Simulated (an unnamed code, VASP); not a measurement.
**One calculation of LiNbO3, two programs**

```
Li Nb O
1.0
     2.73340    1.57813    4.36857
    -2.73340    1.57813    4.36857
     0.00000   -3.15626    4.36857
Li Nb O
2 2 6
Direct
  0.25000 0.25000 0.25000
  0.75000 0.75000 0.75000
  0.00000 0.00000 0.00000
  0.50000 0.50000 0.50000
  0.13034 0.36966 0.75000
  0.75000 0.13034 0.36966
  0.36966 0.75000 0.13034
  0.86966 0.63034 0.25000
  0.25000 0.86966 0.63034
  0.63034 0.25000 0.86966
```

Alike in both runs: task single point; functional PBE; k mesh 6 × 6 × 6; occupations gaussian, width 0.05 eV; no spin polarisation.

|  | VASP | unnamed code |
| --- | --- | --- |
| version | VASP 6.6.1 | unnamed code |
| potentials or method | VASP PAW PBE potentials, release 64 (Li_sv, Nb_sv, O) | scalar-relativistic, plane waves, PAW |
| plane-wave cutoff (eV) | 520 | 520 |
| valence electrons in the cell | 68 | 68 |

The unnamed code gave:

| Item | Value |
| --- | --- |
| gap on the k mesh at the Fermi level (eV) | 2.14 |
| least direct gap on the mesh (eV) | 2.14 |
| rms of the force components (eV/Å) | 0.208 |

Which values does VASP return?

gap on the k mesh at the Fermi level (eV): 2.12; least direct gap on the mesh (eV): 2.12; rms of the force components (eV/Å): 0.214.

Atom by atom the forces differ by 0.006 eV/Å (rms over components). The functional is the same, so the differences come from potentials, cutoffs and numerics.

Noted on VASP's run: the cutoff is under 1.25 times that of the potentials, so the pressure is a little rough.

How long it took:

|  | VASP | unnamed code |
| --- | --- | --- |
| wall time | not given | 17 s |
| run on | 1 core | 2 threads |
| processor | Intel Xeon 6975P-C (Granite Rapids) | Arm Neoverse N1 |
| launch command | `mpirun -np 1 vasp_std > vasp.out` | `dft run input.yaml --threads 2 --pin off --max-ram 4096MiB --backend cpu --events-out ev --progress --plain --runs-dir out` |

Each time is that of a single run on a shared host, so it is rough. A run may also have computed things that aren't shown. The unnamed code was a development build. These times show the scale of the cost.
